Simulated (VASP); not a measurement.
Input of a VASP 6.6.1 run:

File INCAR:

```
  PREC = Accurate
  ENCUT = 500
  EDIFF = 1E-7
  ISMEAR = 0
  SIGMA = 0.15
  LREAL = F
  LASPH = T
  NELM = 120
  ALGO = Normal
  ISIF = 3
  LWAVE = F
  LCHARG = F
  GGA = PE
  IBRION = 2
  NSW = 36
  EDIFFG = -0.08
  GGA_COMPAT = F
  NELMIN = 4
```

Contents of KPOINTS:

```
regular mesh
0
Gamma
  4 4 3
```

Contents of POSCAR:

```
InGaSe
1.0
    4.1097137800      0.0000000000      0.0000000000
    0.0000000000      4.1097137800      0.0000000000
    0.0000000000      0.0000000000      4.6021183100
In Ga Se
1 1 1
Direct
    0.0000000000      0.0000000000      0.0000000000
    0.5000000000      0.5000000000      0.0000000000
    0.5000000000      0.5000000000      0.5000000000
```

Potentials or basis: VASP PAW PBE potentials, release 64 (In_d, Ga_d, Se).

Command:

```bash
$ cat potpaw_PBE.64/In_d/POTCAR potpaw_PBE.64/Ga_d/POTCAR potpaw_PBE.64/Se/POTCAR > POTCAR
$ mpirun -np 1 vasp_std > vasp.out
```

Problem. Predict the relaxed cell.

Solution. a = 4.163 Å, b = 4.163 Å, c = 4.939 Å, α = 90.00°, β = 90.00°, γ = 90.00°.

Problem. Estimate the relaxed volume.

Solution. 28.53 Å³/atom.

Problem. What does it give for the space group after relaxing (to 0.1 Å)?

Solution. P4/mmm (No. 123).

Problem. Estimate the band gap on the k mesh.

Solution. Zero (bands 16 and 17 overlap by 2.11 eV).

Final structure:
```xyz
3
Lattice="4.1632 0.0000 0.0000 0.0000 4.1632 0.0000 0.0000 0.0000 4.9387" Properties=species:S:1:pos:R:3 pbc="T T T"
In    0.0000    0.0000    0.0000
Ga    2.0816    2.0816    0.0000
Se    2.0816    2.0816    2.4694
```

Caveat: the k points lie up to 0.42 Å⁻¹ apart in the final cell, too coarse for converged energies and pressures of a metal; spin-orbit coupling is left out, which moves the levels of the heavy elements.

The PBE cell relaxation behind this (3 atoms in its input) took 34 s on one MPI rank of Intel Xeon 8481C. The host was shared with other jobs.
